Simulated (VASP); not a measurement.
# PdSeO in VASP: settings compared

PdSeO is run at these levels: PBE, LDA, r2SCAN; tasks: single point.

Everything below comes from runs of VASP 6.6.1. Logs are shortened: lines on timing, memory, paths and dates and some standing lists are left out, and cuts for length are marked.

### 1 The cell of the first run

The cell holds a slab with vacuum, 3 atoms: a = 3.171 Å, b = 3.171 Å, c = 29.766 Å, α = 90.00°, β = 90.00°, γ = 120.00°.

### 2 Single point, PBE

Input file INCAR:

```
SYSTEM = PdSeO
PREC = Accurate
ENCUT = 520
EDIFF = 1E-7
ISMEAR = -1
SIGMA = 0.02
LREAL = .False.
LASPH = .True.
NELM = 80
ALGO = Normal
ISIF = 2
LWAVE = .False.
LCHARG = .False.
LDIPOL = .True.
IDIPOL = 3
DIPOL = 0.5 0.5 0.302
GGA = PE
NBANDS = 18
```

Input file KPOINTS:

```
regular mesh
0
Gamma
  12 12 1
  0 0 0
```

Input file POSCAR:

```
PdSeO
1.0
    3.1712542349      0.0000000000      0.0000000000
   -1.5856271174      2.7463867293      0.0000000000
    0.0000000000      0.0000000000     29.7664869208
Pd O Se
1 1 1
Direct
    0.3333333333      0.6666666667      0.3100878569
    0.6666666667      0.3333333333      0.3463461745
    0.6666666667      0.3333333333      0.2506263171
```

Potentials or basis: VASP PAW PBE potentials, release 64 (Pd, O, Se).

Launch:

```bash
cat potpaw_PBE.64/Pd/POTCAR potpaw_PBE.64/O/POTCAR potpaw_PBE.64/Se/POTCAR > POTCAR
mpirun -np 1 vasp_std > vasp.out
```

OUTCAR:

```text
SYSTEM = PdSeO
   PREC = Accurate
   ENCUT = 520
   EDIFF = 1E-7
   ISMEAR = -1
   LREAL = .False.
   LASPH = .True.
   NELM = 80
   ISIF = 2
   GGA = PE

 ion  position               nearest neighbor table
   1  0.333  0.667  0.310-   2 2.13   2 2.13   2 2.13   3 2.55   3 2.55   3 2.55
   2  0.667  0.333  0.346-   1 2.13   1 2.13   1 2.13
   3  0.667  0.333  0.251-   1 2.55   1 2.55   1 2.55

  LATTYP: Found a hexagonal cell.
 ALAT       =     3.1712542349
 C/A-ratio  =     9.3863451858

  Lattice vectors:

 A1 = (   3.1712542349,   0.0000000000,   0.0000000000)
 A2 = (  -1.5856271174,   2.7463867293,   0.0000000000)
 A3 = (   0.0000000000,   0.0000000000,  29.7664869208)

Analysis of symmetry for initial positions (statically):
=====================================================================
 Subroutine PRICEL returns:
 Original cell was already a primitive cell.

 Routine SETGRP: Setting up the symmetry group for a
 hexagonal supercell.

 Subroutine GETGRP returns: Found  6 space group operations
 (whereof  6 operations were pure point group operations)
 out of a pool of 24 trial point group operations.

The static configuration has the point symmetry C_3v.

Analysis of symmetry for dynamics (positions and initial velocities):
=====================================================================
 Subroutine PRICEL returns:
 Original cell was already a primitive cell.

 Routine SETGRP: Setting up the symmetry group for a
 hexagonal supercell.

 Subroutine GETGRP returns: Found  6 space group operations
 (whereof  6 operations were pure point group operations)
 out of a pool of 24 trial point group operations.

The dynamic configuration has the point symmetry C_3v.

 Subroutine INISYM returns: Found  6 space group operations
 (whereof  6 operations are pure point group operations),
 and found     1 'primitive' translations

----------------------------------------------------------------------------------------

                                     Primitive cell

  volume of cell :     259.2509

  direct lattice vectors                    reciprocal lattice vectors
     3.171254235  0.000000000  0.000000000     0.315332649  0.182057390  0.000000000
    -1.585627117  2.746386729  0.000000000     0.000000000  0.364114780  0.000000000
     0.000000000  0.000000000 29.766486921     0.000000000  0.000000000  0.033594828

  length of vectors
     3.171254235  3.171254235 29.766486921     0.364114780  0.364114780  0.033594828

  position of ions in fractional coordinates (direct lattice)
     0.333333333  0.666666667  0.310087857
     0.666666667  0.333333333  0.346346174
     0.666666667  0.333333333  0.250626317

  ion indices of the primitive-cell ions
   primitive index   ion index
                 1           1
                 2           2
                 3           3

----------------------------------------------------------------------------------------

 KPOINTS: regular mesh

Automatic generation of k-mesh.
 Grid dimensions read from file:
 generate k-points for:   12   12    1

 Generating k-lattice:

  Cartesian coordinates                     Fractional coordinates (reciprocal lattice)
     0.026277721  0.015171449  0.000000000     0.083333333 -0.000000000  0.000000000
     0.000000000  0.030342898  0.000000000     0.000000000  0.083333333  0.000000000
     0.000000000  0.000000000  0.033594828     0.000000000  0.000000000  1.000000000

  Length of vectors
     0.030342898  0.030342898  0.033594828

  Shift w.r.t. Gamma in fractional coordinates (k-lattice)
     0.000000000  0.000000000  0.000000000

 Subroutine IBZKPT returns following result:
 ===========================================

 Found     19 irreducible k-points:

 Following reciprocal coordinates:
            Coordinates               Weight
  0.000000  0.000000  0.000000      1.000000
  0.083333  0.000000  0.000000      6.000000
  0.166667  0.000000  0.000000      6.000000
  0.250000 -0.000000  0.000000      6.000000
  0.333333  0.000000  0.000000      6.000000
  0.416667  0.000000  0.000000      6.000000
[... 11 lines left out ...]
  0.333333  0.250000  0.000000     12.000000
  0.333333  0.333333  0.000000      2.000000
   k-points           NKPTS =     19   k-points in BZ     NKDIM =     19   number of bands    NBANDS=     18
   number of dos      NEDOS =    301   number of ions     NIONS =      3
   total plane-waves  NPLWV = 129024
   dimension x,y,z NGX =    24 NGY =   24 NGZ =  224
   dimension x,y,z NGXF=    48 NGYF=   48 NGZF=  448
   ions per type =               1   1   1
   NGX,Y,Z   is equivalent  to a cutoff of  12.58, 12.58, 12.51 a.u.
   NGXF,Y,Z  is equivalent  to a cutoff of  25.16, 25.16, 25.02 a.u.
 SYSTEM =  PdSeO
   PREC   = accura    normal or accurate (medium, high low for compatibility)
   ISTART =      0    job   : 0-new  1-cont  2-samecut
   ICHARG =      2    charge: 1-file 2-atom 10-const
   ISPIN  =      1    spin polarized calculation?
   LNONCOLLINEAR =      F non collinear calculations
   LSORBIT =      F    spin-orbit coupling
   LASPH  =      T    aspherical Exc in radial PAW
   ENCUT  =  520.0 eV  38.22 Ry    6.18 a.u.   5.90  5.90 55.35*2*pi/ulx,y,z
   NELM   =     80;   NELMIN=  2; NELMDL= -5     # of ELM steps
   EDIFF  = 0.1E-06   stopping-criterion for ELM
   LREAL  =      F    real-space projection
   EDIFFG = 0.1E-05   stopping-criterion for IOM
   NSW    =      0    number of steps for IOM
   IBRION =     -1    ionic relax: 0-MD 1-quasi-New 2-CG
   NFREE  =      0    steps in history (QN), initial steepest desc. (CG)
   ISIF   =      2    stress and relaxation
   ISYM   =      2    0-nonsym 1-usesym 2-fastsym
   POTIM  = 0.5000    time-step for ionic-motion
   TEBEG  =    0.0;   TEEND  =   0.0 temperature during run
   PSTRESS=    0.0 pullay stress
   NELECT =      22.0000    total number of electrons
   NUPDOWN=      -1.0000    fix difference up-down
   EMIN   =  10.00;   EMAX   =-10.00  energy-range for DOS
   EFERMI =   0.00;   METHOD = LEGACY
   ISMEAR =    -1;   SIGMA  =   0.02  broadening in eV -4-tet -1-fermi 0-gaus
   EFERMI_NEDOS =   21; number of points for ismear=-14 and -15
   IALGO  =     38    algorithm
   IMIX   =      4    mixing-type and parameters
     AMIX     =   0.40;   BMIX     =  1.00
     AMIX_MAG =   1.60;   BMIX_MAG =  1.00
  volume/ion in A,a.u.               =      86.42       583.17
  Fermi-wavevector in a.u.,A,eV,Ry     =   0.719409  1.359485  7.041678  0.517549
  Thomas-Fermi vector in A             =   1.808597
   LORBIT       =      0    0 simple, 1 ext, 2 COOP (PROOUT), +10 PAW based schemes
   GGA     = PE    functional components
   LHFCALC =     F    Hartree Fock is set to
   AEXX    =    0.0000 exact exchange contribution
   IVDW    =     0    specifies the selected vdW correction
   LEPSILON=     F    determine dielectric tensor
   LRPA    =     F    only Hartree local field effects (RPA)
 non-spin polarized calculation
  energy-cutoff  :      520.00
  volume of cell :      259.25
 maximum number of plane-waves:      7024
 NGX is ok and might be reduce to    24
   NGX = 11   NGY = 11   NGZ =111

 number of electron      21.9999991 magnetization

 dipolmoment           0.000000      0.000000      0.124444 electrons x Angstroem

 Free energy of the ion-electron system (eV)
  ---------------------------------------------------
  ext. energy  EPLUGINS =         0.00000000
  ---------------------------------------------------
  free energy    TOTEN  =       -12.81541810 eV

  energy without entropy =      -12.80513258  energy(sigma->0) =      -12.81027534

 E-fermi :  -3.8928     XC(G=0):  -2.3700

 val. band max:       -3.9108555118   @ k =   0.2500   0.1667   0.0000
 cond. band min:      -3.8861267492   @ k =   0.2500  -0.0000   0.0000
 fundamental gap:      0.0247287626
 Fermi energy:        -3.8928058107

 k-point     1 :       0.0000    0.0000    0.0000
  band No.  band energies     occupation
      1     -21.9137      2.00000
      2     -18.7970      2.00000
      3      -9.9550      2.00000
      4      -8.9515      2.00000
      5      -8.9515      2.00000
      6      -7.5243      2.00000
[... 10 lines left out ...]
     17       2.0417      0.00000
     18       3.0049      0.00000

 k-point     2 :       0.0833    0.0000    0.0000
  band No.  band energies     occupation
      1     -21.8881      2.00000
      2     -18.7101      2.00000
      3      -9.8826      2.00000
      4      -9.0079      2.00000
      5      -8.9016      2.00000
      6      -7.6543      2.00000
[... 10 lines left out ...]
     17       2.1840      0.00000
     18       3.1570      0.00000

 k-point     3 :       0.1667    0.0000    0.0000
  band No.  band energies     occupation
      1     -21.8195      2.00000
      2     -18.4558      2.00000
      3      -9.7133      2.00000
      4      -9.1108      2.00000
      5      -8.7860      2.00000
      6      -7.8313      2.00000
[... 10 lines left out ...]
     17       2.5996      0.00000
     18       3.5688      0.00000

 k-point     4 :       0.2500   -0.0000    0.0000
  band No.  band energies     occupation
      1     -21.7290      2.00000
      2     -18.0589      2.00000
      3      -9.6413      2.00000
      4      -9.1201      2.00000
      5      -8.7054      2.00000
      6      -8.0519      2.00000
[... 10 lines left out ...]
     17       3.2177      0.00000
     18       4.0126      0.00000

 k-point     5 :       0.3333    0.0000    0.0000
  band No.  band energies     occupation
      1     -21.6424      2.00000
      2     -17.5824      2.00000
      3      -9.8064      2.00000
      4      -9.2515      2.00000
      5      -8.7276      2.00000
      6      -8.2411      2.00000
[... 10 lines left out ...]
     17       3.4545      0.00000
     18       3.9726      0.00000

 k-point     6 :       0.4167    0.0000    0.0000
  band No.  band energies     occupation
      1     -21.5813      2.00000
      2     -17.1568      2.00000
      3     -10.2294      2.00000
      4      -9.4616      2.00000
      5      -8.7897      2.00000
      6      -8.2675      2.00000
[... 10 lines left out ...]
     17       4.4766      0.00000
     18       4.9740      0.00000

 k-point     7 :       0.5000   -0.0000    0.0000
  band No.  band energies     occupation
      1     -21.5594      2.00000
      2     -16.9771      2.00000
      3     -10.4780      2.00000
      4      -9.5080      2.00000
      5      -8.8183      2.00000
      6      -8.2775      2.00000
[... 10 lines left out ...]
     17       5.1398      0.00000
     18       5.7291      0.00000

 k-point     8 :       0.0833    0.0833    0.0000
  band No.  band energies     occupation
      1     -21.8410      2.00000
      2     -18.5394      2.00000
      3      -9.7549      2.00000
      4      -9.0980      2.00000
      5      -8.8154      2.00000
      6      -7.7620      2.00000
[... 10 lines left out ...]
     17       2.4639      0.00000
     18       3.4369      0.00000
[... 124 lines left out ...]
     17       4.2965      0.00000
     18       4.9298      0.00000

 k-point    15 :       0.3333    0.1667    0.0000
  band No.  band energies     occupation
      1     -21.5598      2.00000
      2     -17.0077      2.00000
      3     -10.0515      2.00000
      4      -9.4274      2.00000
      5      -8.8526      2.00000
      6      -8.1032      2.00000
[... 10 lines left out ...]
     17       4.9850      0.00000
     18       5.3913      0.00000

 k-point    16 :       0.4167    0.1667    0.0000
  band No.  band energies     occupation
      1     -21.5412      2.00000
      2     -16.8478      2.00000
      3     -10.2428      2.00000
      4      -9.4199      2.00000
      5      -8.9763      2.00000
      6      -7.9366      2.00000
[... 10 lines left out ...]
     17       5.2998      0.00000
     18       5.5940      0.00000

 k-point    17 :       0.2500    0.2500    0.0000
  band No.  band energies     occupation
      1     -21.5600      2.00000
      2     -17.0177      2.00000
      3      -9.8691      2.00000
      4      -9.4639      2.00000
      5      -8.6460      2.00000
      6      -8.2083      2.00000
[... 10 lines left out ...]
     17       4.7903      0.00000
     18       5.4219      0.00000

 k-point    18 :       0.3333    0.2500    0.0000
  band No.  band energies     occupation
      1     -21.5307      2.00000
      2     -16.7718      2.00000
      3     -10.0509      2.00000
      4      -9.4105      2.00000
      5      -8.7983      2.00000
      6      -8.0849      2.00000
[... 10 lines left out ...]
     17       6.1232      0.00000
     18       6.4093      0.00000

 k-point    19 :       0.3333    0.3333    0.0000
  band No.  band energies     occupation
      1     -21.5202      2.00000
      2     -16.6815      2.00000
      3     -10.0354      2.00000
      4      -9.3214      2.00000
      5      -8.6756      2.00000
      6      -8.4821      2.00000
[... 10 lines left out ...]
     17       6.2042      0.00000
     18       6.6132      0.00000

------------------------ aborting loop because EDIFF is reached ----------------------------------------

 vacuum level on the upper side and lower side of the slab       (xc-potential included)         1.183        -1.347

  FORCE on cell =-STRESS in cart. coord.  units (eV):
  Direction    XX          YY          ZZ          XY          YZ          ZX
  --------------------------------------------------------------------------------------
  -------------------------------------------------------------------------------------
  Total        0.7643171      0.7643171      0.7994042      0.0000000      0.0000000      0.0000000
  in kB        4.7234990      4.7234990      4.9403380      0.0000000      0.0000000      0.0000000
  external PRESSURE =       4.7957786 kB  Pullay stress =       0.0000000 kB

 VOLUME and BASIS-vectors are now :
 -----------------------------------------------------------------------------
  energy-cutoff  :      520.00
  volume of cell :      259.25
      direct lattice vectors                 reciprocal lattice vectors
     3.171254235  0.000000000  0.000000000     0.315332649  0.182057390  0.000000000
    -1.585627117  2.746386729  0.000000000     0.000000000  0.364114780  0.000000000
     0.000000000  0.000000000 29.766486921     0.000000000  0.000000000  0.033594828

 POSITION                                       TOTAL-FORCE (eV/Angst)
 -----------------------------------------------------------------------------------
     -0.00000      1.83092      9.23023         0.000000     -0.000000      0.121191
      1.58563      0.91546     10.30951        -0.000000      0.000000      0.214332
      1.58563      0.91546      7.46026         0.000000     -0.000000     -0.335523
 -----------------------------------------------------------------------------------
    total drift:                               -0.000000     -0.000000      0.000279

  FREE ENERGIE OF THE ION-ELECTRON SYSTEM (eV)
  ---------------------------------------------------
  free  energy   TOTEN  =       -12.8154180985 eV

  energy  without entropy=      -12.8051325778  energy(sigma->0) =      -12.81027534

 vacuum level on the upper side and lower side of the slab         3.297         0.715
```

It took 1.7 min on 1 thread of Intel Xeon Platinum 8488C (Sapphire Rapids), shared host; peak memory 0.41 GiB.

What came out:

| Quantity | Value |
| --- | --- |
| Free energy | -12.8154 eV |
| Largest force | 0.336 eV/Å |
| Band gap on the k mesh | zero (bands 11 and 12 overlap by 0.25 eV) |

Forces on the atoms (eV/Å):
```
Pd   0.000  0.000  0.121
O    0.000  0.000  0.214
Se   0.000  0.000 -0.336
```

### 3 Single point, LDA

Input file INCAR:

```
PREC = Accurate
ENCUT = 520
EDIFF = 1E-6
ISMEAR = -1
SIGMA = 0.02
LREAL = F
LASPH = T
NELM = 80
ALGO = Normal
ISIF = 2
LWAVE = F
LCHARG = T
LDIPOL = T
IDIPOL = 3
DIPOL = 0.5 0.5 0.302
GGA = CA
LELF = T
LVHAR = T
LVACPOTAV = T
NBANDS = 18
```

Input file KPOINTS:

```
Automatic mesh
0
Gamma
  12 12 1
```

POSCAR is that of step 2.

Potentials or basis: VASP PAW LDA potentials, release 64 (Pd, O, Se).

Launch:

```bash
cat potpaw_LDA.64/Pd/POTCAR potpaw_LDA.64/O/POTCAR potpaw_LDA.64/Se/POTCAR > POTCAR
mpirun -np 1 vasp_std > vasp.out
```

Wall time 80 s (1 thread of Intel Xeon Platinum 8488C (Sapphire Rapids), shared host); peak memory 0.33 GiB.

Results (log left out):

```yaml
Free_energy: -15.3517 eV
Largest_force: 0.590 eV/Å
Band_gap_on_the_k_mesh: zero (bands 11 and 12 overlap by 0.26 eV)
```

Forces on the atoms (eV/Å):
```
Pd   0.000  0.000  0.245
O    0.000  0.000 -0.590
Se   0.000  0.000  0.345
```

Levels at points of the mesh, in eV from the Fermi level:
```
           k point  band 8  band 9  band 10  band 11  band 12  band 13  band 14  band 15
(0.00, 0.00, 0.00)   -3.54   -0.89     0.19     0.19     1.76     1.76     3.55     4.83
(0.50, 0.00, 0.00)   -2.80   -2.10    -1.31    -1.09     0.43     1.19     4.85     6.57
```

(Continued in part 2 of 2.)

The gap in the log of VASP goes by the Fermi energy; the results here count the filled bands.